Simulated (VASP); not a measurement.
A run of VASP 6.6.1:

File INCAR:

```
SYSTEM = Ag
PREC     = Accurate       ! precision mode
ENCUT    = 400            ! plane-wave cutoff, eV
EDIFF    = 1E-6           ! SCF threshold, eV
ISMEAR   = 1              ! smearing method
SIGMA    = 0.1            ! smearing width, eV
LREAL    = .False.        ! projectors in reciprocal space
LASPH    = .True.         ! aspherical terms in the spheres
NELM     = 120            ! most SCF steps
ALGO     = Normal         ! electronic algorithm
ISIF     = 2              ! what is computed and relaxed
LWAVE    = .False.        ! write WAVECAR
LCHARG   = .True.         ! write CHGCAR
LDIPOL   = .True.       
IDIPOL   = 3            
DIPOL    = 0.5 0.5 0.375
GGA      = PS             ! functional
IVDW     = 13             ! dispersion correction
LELF     = .True.         ! ELF
LVHAR    = .True.       
LVACPOTAV= .True.       
NBANDS   = 78             ! bands
GGA_COMPAT= .False.      
NELMDL   = -8
```

File KPOINTS:

```
regular mesh
0
Gamma
  9 9 1
  0 0 0
```

The input POSCAR:

```
Ag
1.0
    0.0000000284      5.6290158937      0.0000000000
   -4.8748707764     -2.8145079222      0.0000000000
    0.0000000000      0.0000000000     24.9039265911
Ag
12
Direct
    0.0000000000      0.0000000000      0.2810801732
    1.0000000000      0.5000000000      0.2810801732
    0.5000000000      1.0000000000      0.2810801732
    0.5000000000      0.5000000000      0.2810801732
    0.3331505951      0.1663954318      0.3753935188
    0.3332448366      0.6668494049      0.3753935188
    0.8333333333      0.1666666667      0.3751660197
    0.8336045682      0.6667551634      0.3753935188
    0.6689800242      0.3355942812      0.4687922373
    0.6644057188      0.8333857430      0.4687922373
    0.1666142570      0.3310199758      0.4687922373
    0.1666666667      0.8333333333      0.4691375720
```

Potentials or basis: VASP PAW PBE potentials, release 64 (Ag).

Run with:

```console
$ cat potpaw_PBE.64/Ag/POTCAR > POTCAR
$ mpirun -np 1 vasp_std > vasp.out
```

Hardware: 1 thread of Intel Xeon 8259CL, on a shared host.

Q: Estimate the wall time of this run.

A: Run time: 40 min on 1 thread of Intel Xeon 8259CL, with other jobs on the host, peak memory 0.73 GiB. Counts: scf iterations 26, k points 15.
